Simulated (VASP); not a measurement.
Here is a VASP 6.6.1 calculation.

INCAR

```
SYSTEM = Bi
PREC     = Accurate       ! precision mode
ENCUT    = 500            ! plane-wave cutoff, eV
EDIFF    = 1E-6           ! SCF threshold, eV
ISMEAR   = -1             ! smearing method
SIGMA    = 0.05           ! smearing width, eV
LREAL    = .False.        ! projectors in reciprocal space
LASPH    = .True.         ! aspherical terms in the spheres
NELM     = 120            ! most SCF steps
ALGO     = Normal         ! electronic algorithm
ISIF     = 2              ! what is computed and relaxed
LWAVE    = .False.        ! write WAVECAR
LCHARG   = .True.         ! write CHGCAR
GGA      = PS             ! functional
LELF     = .True.         ! ELF
LVHAR    = .True.       
NBANDS   = 22             ! bands
GGA_COMPAT= .False.
```

File KPOINTS:

```
Automatic mesh
0
Gamma
  6 6 6
  0 0 0
```

File POSCAR:

```
Bi
1.0
    2.2589329343      1.3041957040      3.9305307750
   -2.2589329343      1.3041957040      3.9305307750
    0.0000000000     -2.6083909090      3.9305309406
Bi
2
Direct
    0.2348005032      0.2348005032      0.2348005032
    0.7651994968      0.7651994968      0.7651994968
```

Potentials or basis: VASP PAW PBE potentials, release 64 (Bi_d).

The run is started by

```console
$ cat potpaw_PBE.64/Bi_d/POTCAR > POTCAR
$ mpirun -np 1 vasp_std > vasp.out
```

**Question.** Estimate the largest force.

**Answer.** 0.007 eV/Å.

**Question.** Predict the band gap on the k mesh.

**Answer.** Zero (bands 15 and 16 overlap by 0.18 eV).

Forces on the atoms (eV/Å):
```
Bi   0.000  0.000  0.007
Bi   0.000  0.000 -0.007
```

Caveat: the PAW data sets were made with another functional, which shifts forces and pressure a little; spin-orbit coupling is left out, which moves the levels of the heavy elements.

The PBEsol single point behind this (2 atoms in its input) took 42 s of wall time on one MPI rank of Intel Xeon 8481C. The host was shared, so the time is rough.
